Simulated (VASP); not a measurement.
# CaBI5 (P4/mmm) in VASP: notebook, part 2 of 2

VASP 6.6.1. Earlier steps stand in the parts before.

## (4) Relaxation of cell and atoms, PBEsol

This run uses another cell than the first one, of 43.21 Å³/atom.

Contents of INCAR:

```
SYSTEM = CaBI5
  PREC = Accurate
  ENCUT = 600
  EDIFF = 1E-7
  ISMEAR = -1
  SIGMA = 0.03
  LREAL = .False.
  LASPH = .True.
  NELM = 80
  ALGO = Normal
  ISIF = 3
  LWAVE = .False.
  LCHARG = .False.
  GGA = PS
  IBRION = 2
  NSW = 100
  EDIFFG = -0.01
```

Contents of KPOINTS:

```
regular mesh
0
Gamma
  4 4 2
  0 0 0
```

Contents of POSCAR:

```
CaBI5
1.0
    5.5785657500      0.0000000000      0.0000000000
    0.0000000000      5.5785657500      0.0000000000
    0.0000000000      0.0000000000      9.7200097500
Ca B I
1 1 5
Direct
    0.0000000000      0.0000000000      0.5000000000
    0.5000000000      0.5000000000      0.0000000000
    0.0000000000      0.0000000000      0.0000000000
    0.5000000000      0.0000000000      0.7047851500
    0.0000000000      0.5000000000      0.7047851500
    0.5000000000      0.0000000000      0.2952148500
    0.0000000000      0.5000000000      0.2952148500
```

Potentials or basis: VASP PAW PBE potentials, release 64 (Ca_sv, B, I).

On the command line:

```
$ cat potpaw_PBE.64/Ca_sv/POTCAR potpaw_PBE.64/B/POTCAR potpaw_PBE.64/I/POTCAR > POTCAR
$ mpirun -np 1 vasp_std > vasp.out
```

OUTCAR:

```text
SYSTEM = CaBI5
   PREC = Accurate
   ENCUT = 600
   EDIFF = 1E-7
   ISMEAR = -1
   LREAL = .False.
   LASPH = .True.
   NELM = 80
   ISIF = 3
   GGA = PS
   IBRION = 2
   NSW = 100
   EDIFFG = -0.01

 ion  position               nearest neighbor table
   1  0.000  0.000  0.500-
   2  0.500  0.500  0.000-
   3  0.000  0.000  0.000-
   4  0.500  0.000  0.705-
   5  0.000  0.500  0.705-
   6  0.500  0.000  0.295-
   7  0.000  0.500  0.295-

  LATTYP: Found a simple tetragonal cell.
 ALAT       =     5.5785657500
 C/A-ratio  =     1.7423850835

  Lattice vectors:

 A1 = (   5.5785657500,   0.0000000000,   0.0000000000)
 A2 = (   0.0000000000,   5.5785657500,   0.0000000000)
 A3 = (   0.0000000000,   0.0000000000,   9.7200097500)

Analysis of symmetry for initial positions (statically):
=====================================================================
 Subroutine PRICEL returns:
 Original cell was already a primitive cell.

 Routine SETGRP: Setting up the symmetry group for a
 simple tetragonal supercell.

 Subroutine GETGRP returns: Found 16 space group operations
 (whereof 16 operations were pure point group operations)
 out of a pool of 16 trial point group operations.

The static configuration has the point symmetry D_4h.

Analysis of symmetry for dynamics (positions and initial velocities):
=====================================================================
 Subroutine PRICEL returns:
 Original cell was already a primitive cell.

 Routine SETGRP: Setting up the symmetry group for a
 simple tetragonal supercell.

 Subroutine GETGRP returns: Found 16 space group operations
 (whereof 16 operations were pure point group operations)
 out of a pool of 16 trial point group operations.

The dynamic configuration has the point symmetry D_4h.

 Subroutine INISYM returns: Found 16 space group operations
 (whereof 16 operations are pure point group operations),
 and found     1 'primitive' translations

----------------------------------------------------------------------------------------

                                     Primitive cell

  volume of cell :     302.4906

  direct lattice vectors                    reciprocal lattice vectors
     5.578565750  0.000000000  0.000000000     0.179257545  0.000000000  0.000000000
     0.000000000  5.578565750  0.000000000     0.000000000  0.179257545  0.000000000
     0.000000000  0.000000000  9.720009750     0.000000000  0.000000000  0.102880555

  length of vectors
     5.578565750  5.578565750  9.720009750     0.179257545  0.179257545  0.102880555

  position of ions in fractional coordinates (direct lattice)
     0.000000000  0.000000000  0.500000000
     0.500000000  0.500000000  0.000000000
     0.000000000  0.000000000  0.000000000
     0.500000000  0.000000000  0.704785150
     0.000000000  0.500000000  0.704785150
     0.500000000  0.000000000  0.295214850
     0.000000000  0.500000000  0.295214850

  ion indices of the primitive-cell ions
   primitive index   ion index
                 1           1
                 2           2
                 3           3
[... 45 lines left out ...]
   k-points           NKPTS =     12   k-points in BZ     NKDIM =     12   number of bands    NBANDS=     28
   number of dos      NEDOS =    301   number of ions     NIONS =      7
   total plane-waves  NPLWV = 184320
   dimension x,y,z NGX =    48 NGY =   48 NGZ =   80
   dimension x,y,z NGXF=    96 NGYF=   96 NGZF=  160
   ions per type =               1   1   5
   NGX,Y,Z   is equivalent  to a cutoff of  14.30, 14.30, 13.68 a.u.
   NGXF,Y,Z  is equivalent  to a cutoff of  28.61, 28.61, 27.37 a.u.
 SYSTEM =  CaBI5
   PREC   = accura    normal or accurate (medium, high low for compatibility)
   ISTART =      0    job   : 0-new  1-cont  2-samecut
   ICHARG =      2    charge: 1-file 2-atom 10-const
   ISPIN  =      1    spin polarized calculation?
   LNONCOLLINEAR =      F non collinear calculations
   LSORBIT =      F    spin-orbit coupling
   LASPH  =      T    aspherical Exc in radial PAW
   ENCUT  =  600.0 eV  44.10 Ry    6.64 a.u.  11.14 11.14 19.41*2*pi/ulx,y,z
   NELM   =     80;   NELMIN=  2; NELMDL= -5     # of ELM steps
   EDIFF  = 0.1E-06   stopping-criterion for ELM
   LREAL  =      F    real-space projection
   EDIFFG = -.1E-01   stopping-criterion for IOM
   NSW    =    100    number of steps for IOM
   IBRION =      2    ionic relax: 0-MD 1-quasi-New 2-CG
   NFREE  =      1    steps in history (QN), initial steepest desc. (CG)
   ISIF   =      3    stress and relaxation
   ISYM   =      2    0-nonsym 1-usesym 2-fastsym
   POTIM  = 0.5000    time-step for ionic-motion
   TEBEG  =    0.0;   TEEND  =   0.0 temperature during run
   PSTRESS=    0.0 pullay stress
   NELECT =      48.0000    total number of electrons
   NUPDOWN=      -1.0000    fix difference up-down
   EMIN   =  10.00;   EMAX   =-10.00  energy-range for DOS
   EFERMI =   0.00;   METHOD = LEGACY
   ISMEAR =    -1;   SIGMA  =   0.03  broadening in eV -4-tet -1-fermi 0-gaus
   EFERMI_NEDOS =   21; number of points for ismear=-14 and -15
   IALGO  =     38    algorithm
   IMIX   =      4    mixing-type and parameters
     AMIX     =   0.40;   BMIX     =  1.00
     AMIX_MAG =   1.60;   BMIX_MAG =  1.00
  volume/ion in A,a.u.               =      43.21       291.62
  Fermi-wavevector in a.u.,A,eV,Ry     =   0.886308  1.674879 10.687945  0.785542
  Thomas-Fermi vector in A             =   2.007457
   LORBIT       =      0    0 simple, 1 ext, 2 COOP (PROOUT), +10 PAW based schemes
   GGA     = PS    functional components
   LHFCALC =     F    Hartree Fock is set to
   AEXX    =    0.0000 exact exchange contribution
   IVDW    =     0    specifies the selected vdW correction
   LEPSILON=     F    determine dielectric tensor
   LRPA    =     F    only Hartree local field effects (RPA)
 conjugate gradient relaxation of ions
 non-spin polarized calculation
  energy-cutoff  :      600.00
  volume of cell :      302.49
 maximum number of plane-waves:     10144
 NGX is ok and might be reduce to    48

--------------------------------------- Ionic step        1  -------------------------------------------

 number of electron      48.0000001 magnetization

 Free energy of the ion-electron system (eV)
  ---------------------------------------------------
  ext. energy  EPLUGINS =         0.00000000
  ---------------------------------------------------
  free energy    TOTEN  =       -15.44987936 eV

  energy without entropy =      -15.41705663  energy(sigma->0) =      -15.43346800

------------------------ aborting loop because EDIFF is reached ----------------------------------------

  FORCE on cell =-STRESS in cart. coord.  units (eV):
  Direction    XX          YY          ZZ          XY          YZ          ZX
  --------------------------------------------------------------------------------------
  -------------------------------------------------------------------------------------
  Total       -6.3378515     -6.3378515     -7.3821186      0.0000000      0.0000000     -0.0000000
  in kB      -33.5691873    -33.5691873    -39.1002729      0.0000000      0.0000000     -0.0000000
  external PRESSURE =     -35.4128825 kB  Pullay stress =       0.0000000 kB
[... 104 lines left out ...]
  FREE ENERGIE OF THE ION-ELECTRON SYSTEM (eV)
  ---------------------------------------------------
  free  energy   TOTEN  =       -16.4025754802 eV

  energy  without entropy=      -16.3826417680  energy(sigma->0) =      -16.39260862

 E-fermi :   4.5315     XC(G=0):  -9.2166

 val. band max:        4.5259387511   @ k =   0.5000   0.5000   0.0000
 cond. band min:       4.5785841099   @ k =   0.5000   0.5000   0.0000
 fundamental gap:      0.0526453588
 Fermi energy:         4.5315341886

 k-point     1 :       0.0000    0.0000    0.0000
  band No.  band energies     occupation
      1     -35.7401      2.00000
      2     -16.8837      2.00000
      3     -16.8665      2.00000
      4     -16.8665      2.00000
      5      -9.3001      2.00000
      6      -7.9292      2.00000
[... 361 lines left out ...]
     27       6.3803      0.00000
     28       6.3803      0.00000

[... ionic steps 4 to 15 ...]

--------------------------------------- Ionic step       16  -------------------------------------------

 number of electron      47.9999996 magnetization

------------------------ aborting loop because EDIFF is reached ----------------------------------------
[... 77 lines left out ...]
--------------------------------------- Ionic step       18  -------------------------------------------

 number of electron      47.9999997 magnetization

 Free energy of the ion-electron system (eV)
  ---------------------------------------------------
  ext. energy  EPLUGINS =         0.00000000
  ---------------------------------------------------
  free energy    TOTEN  =       -16.77232770 eV

  energy without entropy =      -16.76416901  energy(sigma->0) =      -16.76824835

 E-fermi :   3.6244     XC(G=0):  -8.9363

 val. band max:        3.5666564063   @ k =   0.0000   0.0000   0.0000
 cond. band min:       3.6540790653   @ k =   0.2500   0.0000   0.0000
 fundamental gap:      0.0874226590
 Fermi energy:         3.6244110595

 k-point     1 :       0.0000    0.0000    0.0000
  band No.  band energies     occupation
      1     -36.6264      2.00000
      2     -17.7450      2.00000
      3     -17.7196      2.00000
      4     -17.7196      2.00000
      5      -9.5975      2.00000
      6      -8.5540      2.00000
[... 395 lines left out ...]
  FREE ENERGIE OF THE ION-ELECTRON SYSTEM (eV)
  ---------------------------------------------------
  free  energy   TOTEN  =       -16.7723276952 eV

  energy  without entropy=      -16.7641690097  energy(sigma->0) =      -16.76824835

 reached required accuracy - stopping structural energy minimisation
```

Wall time 22 min (1 thread of Intel Xeon Platinum 8488C (Sapphire Rapids), shared host); peak memory 0.58 GiB.

What came out:

* Free energy: -16.7723 eV
* Relaxed volume: 32.63 Å³/atom
* Relaxed cell: a = 5.404 Å, b = 5.404 Å, c = 7.822 Å, α = 90.00°, β = 90.00°, γ = 90.00°
* Space group after relaxing (to 0.1 Å): P4/mmm (No. 123)
* Energy gained by relaxing: 188.9 meV/atom
* Ionic steps: 18
* Pressure after relaxing: 0.0 GPa
* Largest force after relaxing: 0.003 eV/Å
* Band gap on the k mesh: zero (bands 24 and 25 overlap by 0.89 eV)

Forces on the atoms (eV/Å):
```
Ca   0.000  0.000  0.000
B    0.000  0.000  0.000
I    0.000  0.000  0.000
I    0.000  0.000  0.003
I    0.000  0.000  0.003
I    0.000  0.000 -0.003
I    0.000  0.000 -0.003
```

Step by step:
```
step  energy change (eV)  largest force (eV/Å)  pressure (GPa)  volume (Å³)
   1              0.0000                0.1554           -3.54       302.49
   2             -0.7516                0.0636           -2.16       262.57
   3             -0.9527                0.2687           -0.36       239.27
   4             -0.9571                0.3153            0.10       235.01
   5             -0.9571                0.3015           -0.04       236.25
   6             -1.0172                0.3095            0.01       234.30
   7             -1.1915                0.2972            0.40       228.05
   8             -1.1482                0.2108            2.48       213.72
   9             -1.2674                0.2443            1.11       221.90
  10             -1.3128                0.1254            0.10       228.68
  11             -1.3140                0.1040           -0.08       230.10
  12             -1.3181                0.0746           -0.09       229.87
  13             -1.3211                0.0383           -0.10       229.57
  14             -1.3208                0.0274           -0.09       228.97
  15             -1.3219                0.0052           -0.10       229.29
  16             -1.3223                0.0045            0.05       228.04
  17             -1.3223                0.0046            0.02       228.28
  18             -1.3224                0.0031            0.01       228.38
```

Final structure:
```
CELL_PARAMETERS angstrom
5.40356 0.00000 0.00000
0.00000 5.40356 0.00000
0.00000 0.00000 7.82171
ATOMIC_POSITIONS crystal
Ca 0.00000 0.00000 0.50000
B 0.50000 0.50000 0.00000
I 0.00000 0.00000 0.00000
I 0.50000 0.00000 0.72359
I 0.00000 0.50000 0.72359
I 0.50000 0.00000 0.27641
I 0.00000 0.50000 0.27641
```

Caveat: the volume moved by over 15 % at a fixed basis, so the end points are rough; the PAW data sets were made with another functional, which shifts forces and pressure a little; spin-orbit coupling is left out, which moves the levels of the heavy elements.

## (5) Overview

| task | level | cell | k mesh | cutoff (eV) | gap on the mesh (eV) | pressure (GPa) |
| --- | --- | --- | --- | --- | --- | --- |
| single point | PBEsol | a = 5.402, b = 5.402, c = 7.814 Å, 7 atoms, atomic positions A | 4 × 4 × 2 | 520 | none | 0.0 |
| single point | r2SCAN+rVV10 | a = 5.510, b = 5.510, c = 7.963 Å, 7 atoms, atomic positions B | 4 × 4 × 4 | 520 | none | 0.1 |
| relaxation of cell and atoms | PBEsol | relaxed from a = 5.579, b = 5.579, c = 9.720 Å, 7 atoms, atomic positions C | 4 × 4 × 2 | 600 | none | 0.0 |

Alike in all rows: potentials or basis VASP PAW PBE potentials, release 64 (Ca_sv, B, I); no spin polarisation; smearing fermi-dirac 0.03 eV.

Caveats: some runs use coarse meshes; the PAW data sets were made with another functional, which shifts forces and pressure a little; spin-orbit coupling is left out, which moves the levels of the heavy elements; the volume moved by over 15 % at a fixed basis, so the end points are rough (at least some runs).

Total energies depend on the potentials used, so only differences within one code and one set of settings carry meaning.

The gap in the log of VASP goes by the Fermi energy; the results here count the filled bands.